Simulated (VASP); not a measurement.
Write the native input for VASP 6.6.1 that does the following.

```yaml
Task: single point
Functional: PBE
Potentials_or_basis: VASP PAW PBE potentials, release 64 (H_h, C_h, F_h)
Cutoff: 1010 eV
k_mesh: 2 × 2 × 1
Occupations: fermi-dirac, width 0.02 eV
Spin: no spin polarisation
Dipole_correction: no
Further_INCAR_settings: LREAL = Auto; ALGO = Normal; EDIFF = 1e-06; NBANDS = 60; NELMDL = -8
```

The structure of H3C8F lies in POSCAR:

```
H3C8F
1.0
    5.0487420000      0.0000000000      0.0000000000
    2.5243710000      4.3723390000      0.0000000000
    0.0000000000      0.0000000000     15.7764260000
H C F
6 16 2
Direct
    0.1666667000      0.1666667000      0.0633857000
    0.6666667000      0.1666667000      0.0633857000
    0.1666667000      0.6666667000      0.0633857000
    0.6666667000      0.6666667000      0.0633857000
   -0.0009032829      0.5016477595      0.3653700412
    0.4992334217      0.5016291620      0.3653693054
    0.1666667000      0.1666667000      0.1331100000
    0.6666667000      0.1666667000      0.1331100000
    0.1666667000      0.6666667000      0.1331100000
    0.6666667000      0.6666667000      0.1331100000
   -0.1666667000      0.3333333000      0.1657717000
    0.3333333000      0.3333333000      0.1657717000
   -0.1666667000      0.8333333000      0.1657717000
    0.3333333000      0.8333333000      0.1657717000
   -0.1674380535      0.3348713049      0.2642275121
    0.3325649002      0.3348694882      0.2642463392
   -0.1661220021      0.8322517145      0.2639737773
    0.3338682752      0.8322481748      0.2639763965
   -0.0003259140      0.0006578382      0.2944945999
    0.4997003475      0.0006075200      0.2944916937
    0.0001215206      0.4997361733      0.2957676488
    0.5001414645      0.4997334365      0.2957671883
    0.0006564314      0.9987852123      0.3836725827
    0.5007446469      0.9985781019      0.3836656878
```

These files were run (other wordings do the same):

INCAR

```
PREC = Accurate
ENCUT = 1010
EDIFF = 1E-6
ISMEAR = -1
SIGMA = 0.02
LREAL = Auto
LASPH = True
NELM = 120
ALGO = Normal
ISIF = 2
LWAVE = False
LCHARG = False
GGA = PE
NBANDS = 60
GGA_COMPAT = False
NELMDL = -8
```

KPOINTS

```
regular mesh
0
Gamma
  2 2 1
```

Potentials or basis: VASP PAW PBE potentials, release 64 (H_h, C_h, F_h).

Command:

```sh
$ cat potpaw_PBE.64/H_h/POTCAR potpaw_PBE.64/C_h/POTCAR potpaw_PBE.64/F_h/POTCAR > POTCAR
$ mpirun -np 1 vasp_std > vasp.out
```

Results of the run:

```
Largest force          : 1.135 eV/Å
Band gap on the k mesh : 3.36 eV
```

Caveat: the k points lie up to 0.72 Å⁻¹ apart; there is no dipole correction, which matters where the two faces differ.

Wall time 11 min on 1 thread of AMD EPYC 7R13 Processor (Zen 3), on a shared host, peak memory 0.9 GiB.
